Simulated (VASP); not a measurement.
# Ti4B (I-43m) in VASP: further runs

Ti4B is run at these levels: PBE; tasks: single point, relaxation of cell and atoms.

All numbers are computed with VASP 6.6.1; they aren't measurements. Logs are shortened: lines on timing, memory, paths and dates and some standing lists are left out, and cuts for length are marked.

## (1) The cell of the first run

The structure is cubic, space group I-43m (No. 217). Conventional cell: a = 5.029 Å, b = 5.029 Å, c = 5.029 Å, α = 90.00°, β = 90.00°, γ = 90.00°. Within 2.2 Å of Ti (site symmetry 3m) lie 1 B at 1.66 Å. Within 2.2 Å of B (site symmetry -43m) lie 4 Ti at 1.66 Å.

The cell was generated, and may not be a known phase.

## (2) Single point, PBE

INCAR

```
SYSTEM = Ti4B
  PREC = Accurate
  ENCUT = 520
  EDIFF = 1E-6
  ISMEAR = 0
  SIGMA = 0.1
  LREAL = .False.
  LASPH = .True.
  NELM = 80
  ALGO = Fast
  ISIF = 2
  LWAVE = .False.
  LCHARG = .False.
  GGA = PE
  NBANDS = 34
```

KPOINTS

```
regular mesh
0
Gamma
  6 6 6
  0 0 0
```

POSCAR

```
Ti4B
1.0
   -2.5146577700      2.5146577700      2.5146577700
    2.5146577700     -2.5146577700      2.5146577700
    2.5146577700      2.5146577700     -2.5146577700
Ti B
4 1
Direct
    0.6185306400      0.6185306400      0.6185306400
    0.0000000000      0.0000000000      0.3814693600
    0.0000000000      0.3814693600      0.0000000000
    0.3814693600      0.0000000000      0.0000000000
    0.0000000000      0.0000000000      0.0000000000
```

Potentials or basis: VASP PAW PBE potentials, release 64 (Ti_sv, B).

Launch:

```sh
cat potpaw_PBE.64/Ti_sv/POTCAR potpaw_PBE.64/B/POTCAR > POTCAR
mpirun -np 1 vasp_std > vasp.out
```

OUTCAR:

```text
SYSTEM = Ti4B
   PREC = Accurate
   ENCUT = 520
   EDIFF = 1E-6
   ISMEAR = 0
   LREAL = .False.
   LASPH = .True.
   NELM = 80
   ISIF = 2
   GGA = PE

 ion  position               nearest neighbor table
   1  0.619  0.619  0.619-   5 1.66   4 2.65   3 2.65   2 2.65   4 2.65   3 2.65   2 2.65   3 2.71
                             2 2.71   4 2.71
   2  0.000  0.000  0.381-   5 1.66   3 2.65   4 2.65   1 2.65   1 2.65   3 2.65   4 2.65   1 2.71
                             4 2.71   3 2.71
   3  0.000  0.381  0.000-   5 1.66   1 2.65   4 2.65   1 2.65   2 2.65   2 2.65   4 2.65   4 2.71
                             1 2.71   2 2.71
   4  0.381  0.000  0.000-   5 1.66   1 2.65   1 2.65   2 2.65   3 2.65   2 2.65   3 2.65   3 2.71
                             2 2.71   1 2.71
   5  0.000  0.000  0.000-   1 1.66   2 1.66   3 1.66   4 1.66

  LATTYP: Found a body centered cubic cell.
 ALAT       =     5.0293155400

  Lattice vectors:

 A1 = (  -2.5146577700,   2.5146577700,   2.5146577700)
 A2 = (   2.5146577700,  -2.5146577700,   2.5146577700)
 A3 = (   2.5146577700,   2.5146577700,  -2.5146577700)

Analysis of symmetry for initial positions (statically):
=====================================================================
 Subroutine PRICEL returns:
 Original cell was already a primitive cell.

 Routine SETGRP: Setting up the symmetry group for a
 body centered cubic supercell.

 Subroutine GETGRP returns: Found 24 space group operations
 (whereof 24 operations were pure point group operations)
 out of a pool of 48 trial point group operations.

The static configuration has the point symmetry T_d .

Analysis of symmetry for dynamics (positions and initial velocities):
=====================================================================
 Subroutine PRICEL returns:
 Original cell was already a primitive cell.

 Routine SETGRP: Setting up the symmetry group for a
 body centered cubic supercell.

 Subroutine GETGRP returns: Found 24 space group operations
 (whereof 24 operations were pure point group operations)
 out of a pool of 48 trial point group operations.

The dynamic configuration has the point symmetry T_d .

 Subroutine INISYM returns: Found 24 space group operations
 (whereof 24 operations are pure point group operations),
 and found     1 'primitive' translations

----------------------------------------------------------------------------------------

[... 90 lines left out ...]
   LREAL  =      F    real-space projection
   EDIFFG = 0.1E-04   stopping-criterion for IOM
   NSW    =      0    number of steps for IOM
   IBRION =     -1    ionic relax: 0-MD 1-quasi-New 2-CG
   NFREE  =      0    steps in history (QN), initial steepest desc. (CG)
   ISIF   =      2    stress and relaxation
   ISYM   =      2    0-nonsym 1-usesym 2-fastsym
   POTIM  = 0.5000    time-step for ionic-motion
   TEBEG  =    0.0;   TEEND  =   0.0 temperature during run
   PSTRESS=    0.0 pullay stress
   NELECT =      51.0000    total number of electrons
   NUPDOWN=      -1.0000    fix difference up-down
   EMIN   =  10.00;   EMAX   =-10.00  energy-range for DOS
   EFERMI =   0.00;   METHOD = LEGACY
   ISMEAR =     0;   SIGMA  =   0.10  broadening in eV -4-tet -1-fermi 0-gaus
   EFERMI_NEDOS =   21; number of points for ismear=-14 and -15
   IALGO  =     68    algorithm
   IMIX   =      4    mixing-type and parameters
     AMIX     =   0.40;   BMIX     =  1.00
     AMIX_MAG =   1.60;   BMIX_MAG =  1.00
  volume/ion in A,a.u.               =      12.72        85.85
  Fermi-wavevector in a.u.,A,eV,Ry     =   1.520895  2.874076 31.471945  2.313123
  Thomas-Fermi vector in A             =   2.629684
   LORBIT       =      0    0 simple, 1 ext, 2 COOP (PROOUT), +10 PAW based schemes
   GGA     = PE    functional components
   LHFCALC =     F    Hartree Fock is set to
   AEXX    =    0.0000 exact exchange contribution
   IVDW    =     0    specifies the selected vdW correction
   LEPSILON=     F    determine dielectric tensor
   LRPA    =     F    only Hartree local field effects (RPA)
 non-spin polarized calculation
 RMM-DIIS sequential band-by-band and
 Gauss-broadening in eV      SIGMA  =   0.10
  energy-cutoff  :      520.00
  volume of cell :       63.61
 maximum number of plane-waves:      1732
   NGX = 17   NGY = 17   NGZ = 17

 number of electron      51.0000002 magnetization

 Free energy of the ion-electron system (eV)
  ---------------------------------------------------
  ext. energy  EPLUGINS =         0.00000000
  ---------------------------------------------------
  free energy    TOTEN  =       -26.94100486 eV

  energy without entropy =      -26.90819233  energy(sigma->0) =      -26.92459860

 E-fermi :  10.0354     XC(G=0): -12.1946

 val. band max:       10.0247279163   @ k =  -0.1667   0.1667   0.1667
 cond. band min:      10.0510108734   @ k =   0.5000   0.0000   0.0000
 fundamental gap:      0.0262829571
 Fermi energy:        10.0353675128

 k-point     1 :       0.0000    0.0000    0.0000
  band No.  band energies     occupation
      1     -46.5139      2.00000
      2     -46.1675      2.00000
      3     -46.1675      2.00000
      4     -46.1675      2.00000
      5     -23.3241      2.00000
      6     -23.3241      2.00000
[... 581 lines left out ...]
     33      11.6967      0.00000
     34      11.6967      0.00000

------------------------ aborting loop because EDIFF is reached ----------------------------------------

  FORCE on cell =-STRESS in cart. coord.  units (eV):
  Direction    XX          YY          ZZ          XY          YZ          ZX
  --------------------------------------------------------------------------------------
  -------------------------------------------------------------------------------------
  Total       30.5079612     30.5079612     30.5079612     -0.0000000      0.0000000      0.0000000
  in kB      768.4703415    768.4703415    768.4703415     -0.0000000      0.0000000      0.0000000
  external PRESSURE =     768.4703415 kB  Pullay stress =       0.0000000 kB

 VOLUME and BASIS-vectors are now :
 -----------------------------------------------------------------------------
  energy-cutoff  :      520.00
  volume of cell :       63.61
      direct lattice vectors                 reciprocal lattice vectors
    -2.514657770  2.514657770  2.514657770     0.000000000  0.198834214  0.198834214
     2.514657770 -2.514657770  2.514657770     0.198834214  0.000000000  0.198834214
     2.514657770  2.514657770 -2.514657770     0.198834214  0.198834214  0.000000000

 POSITION                                       TOTAL-FORCE (eV/Angst)
 -----------------------------------------------------------------------------------
      1.55539      1.55539      1.55539        -6.146033     -6.146033     -6.146033
      0.95926      0.95926     -0.95926         6.146033      6.146033     -6.146033
      0.95926     -0.95926      0.95926         6.146033     -6.146033      6.146033
     -0.95926      0.95926      0.95926        -6.146033      6.146033      6.146033
      0.00000      0.00000      0.00000         0.000000      0.000000     -0.000000
 -----------------------------------------------------------------------------------
    total drift:                               -0.000010     -0.000010     -0.000014

  FREE ENERGIE OF THE ION-ELECTRON SYSTEM (eV)
  ---------------------------------------------------
  free  energy   TOTEN  =       -26.9410048618 eV

  energy  without entropy=      -26.9081923295  energy(sigma->0) =      -26.92459860
```

stdout:

```text
POSCAR found type information on POSCAR TiB
 POSCAR found :  2 types and       5 ions
 scaLAPACK will be used
 LDA part: xc-table for (Slater+PW92), standard interpolation
 POSCAR, INCAR and KPOINTS ok, starting setup
 FFT: planning ... GRIDC
 FFT: planning ... GRID_SOFT
 FFT: planning ... GRID
 WAVECAR not read
 entering main loop
WARNING in EDDRMM: call to ZHEGV failed, returncode =   6  3     17
WARNING in EDDRMM: call to ZHEGV failed, returncode =   8  4     17
WARNING in EDDRMM: call to ZHEGV failed, returncode =   8  4     15
```

Wall time 54 s (1 thread of Intel Xeon Platinum 8559C (Emerald Rapids), shared host); peak memory 0.18 GiB.

What came out:

| Quantity | Value |
| --- | --- |
| Free energy | -26.9410 eV |
| Pressure | 76.8 GPa |
| Largest force | 10.645 eV/Å |
| Band gap on the k mesh | zero (an odd number of electrons rules out a gap without spin polarisation) |

Forces on the atoms (eV/Å):
```
Ti  -6.146 -6.146 -6.146
Ti   6.146  6.146 -6.146
Ti   6.146 -6.146  6.146
Ti  -6.146  6.146  6.146
B    0.000  0.000  0.000
```

Levels at points of the mesh, in eV from the Fermi level:
```csv
k point,band 22,band 23,band 24,band 25,band 26,band 27,band 28,band 29
"(0.00, 0.00, 0.00)",-2.63,-2.63,-0.06,-0.06,0.18,0.18,0.18,1.29
"(0.50, 0.00, 0.00)",-2.16,-1.74,-0.75,-0.33,0.02,0.49,0.74,0.81
"(0.50, 0.50, 0.50)",-0.97,-0.97,-0.84,-0.84,-0.23,0.71,0.71,0.71
```

Caveat: the cell stands under pressure; forces of over 1 eV/Å act on the atoms, so gaps and moduli don't describe the material at rest.

## (3) Relaxation of cell and atoms, PBE

INCAR

```
ALGO     = Normal         # electronic algorithm
EDIFF    = 1E-6           # SCF threshold, eV
EDIFFG   = -0.04          # ionic threshold
ENCUT    = 600            # plane-wave cutoff, eV
GGA      = PE             # functional
IBRION   = 2              # ionic algorithm
ISIF     = 3              # what is computed and relaxed
ISMEAR   = 0              # smearing method
LASPH    = True           # aspherical terms in the spheres
LCHARG   = False          # write CHGCAR
LREAL    = False          # projectors in reciprocal space
LWAVE    = False          # write WAVECAR
NELM     = 80             # most SCF steps
NSW      = 90             # ionic steps
PREC     = Accurate       # precision mode
SIGMA    = 0.1            # smearing width, eV
```

KPOINTS

```
k-points
0
Gamma
  6 6 6
```

POSCAR is that of step 2.

Potentials or basis: VASP PAW PBE potentials, release 64 (Ti_sv, B).

Launch:

```sh
cat potpaw_PBE.64/Ti_sv/POTCAR potpaw_PBE.64/B/POTCAR > POTCAR
mpirun -np 1 vasp_std > vasp.out
```

Wall time 4.3 min (1 thread of Intel Xeon Platinum 8559C (Emerald Rapids), shared host); peak memory 0.22 GiB.

The run converged. Its results:

```
Free energy                           : -36.8386 eV
Relaxed volume                        : 15.79 Å³/atom
Relaxed cell                          : a = 4.681 Å, b = 4.681 Å, c = 4.681 Å, α = 109.47°, β = 109.47°, γ = 109.47°
Space group after relaxing (to 0.1 Å) : Im-3m (No. 229)
Energy gained by relaxing             : 1979.2 meV/atom
Ionic steps                           : 11
Pressure after relaxing               : 0.1 GPa
Largest force after relaxing          : 0.038 eV/Å
Band gap on the k mesh                : zero (an odd number of electrons rules out a gap without spin polarisation)
```

Forces in eV/Å, atoms in the order of the input:
```
Ti  -0.022 -0.022 -0.022
Ti   0.022  0.022 -0.022
Ti   0.022 -0.022  0.022
Ti  -0.022  0.022  0.022
B    0.000  0.000  0.000
```

The path:
| step | energy change (eV) | largest force (eV/Å) | pressure (GPa) | volume (Å³) |
| --- | --- | --- | --- | --- |
| 1 | 0.0000 | 10.6413 | 76.87 | 63.61 |
| 2 | -3.6671 | 0.0071 | -21.40 | 137.96 |
| 3 | -9.0132 | 0.7462 | -11.70 | 93.21 |
| 4 | -9.1258 | 1.0129 | -9.22 | 90.43 |
| 5 | -9.1648 | 1.4038 | -5.65 | 87.10 |
| 6 | -9.1666 | 1.3352 | -6.25 | 87.63 |
| 7 | -9.6141 | 0.9538 | -1.19 | 81.51 |
| 8 | -9.7338 | 0.6390 | 4.87 | 76.64 |
| 9 | -9.8756 | 0.1983 | 0.16 | 79.13 |
| 10 | -9.8861 | 0.0867 | -1.43 | 80.14 |
| 11 | -9.8960 | 0.0382 | 0.12 | 78.95 |

Final structure:
```yaml
crystal:
  lattice:
    - [-2.70244, 2.70244, 2.70244]
    - [2.70244, -2.70244, 2.70244]
    - [2.70244, 2.70244, -2.70244]
  atoms:
    - { symbol: Ti, position: [0.50890, 0.50890, 0.50890] }
    - { symbol: Ti, position: [0.00000, 0.00000, 0.49110] }
    - { symbol: Ti, position: [0.00000, 0.49110, 0.00000] }
    - { symbol: Ti, position: [0.49110, 0.00000, 0.00000] }
    - { symbol: B, position: [0.00000, 0.00000, 0.00000] }
```

Levels at points of the mesh, in eV from the Fermi level:
```csv
k point,band 23,band 24,band 25,band 26,band 27,band 28
"(0.00, 0.00, 0.00)",-0.32,-0.32,-0.32,0.07,0.07,0.07
"(0.50, 0.00, 0.00)",-0.66,-0.33,-0.20,0.21,0.41,0.46
"(0.50, 0.50, 0.50)",-1.30,-0.50,-0.50,-0.50,-0.35,-0.35
```

Caveat: the volume moved by over 15 % at a fixed basis, so the end points are rough.

The gap in the log of VASP goes by the Fermi energy; the results here count the filled bands.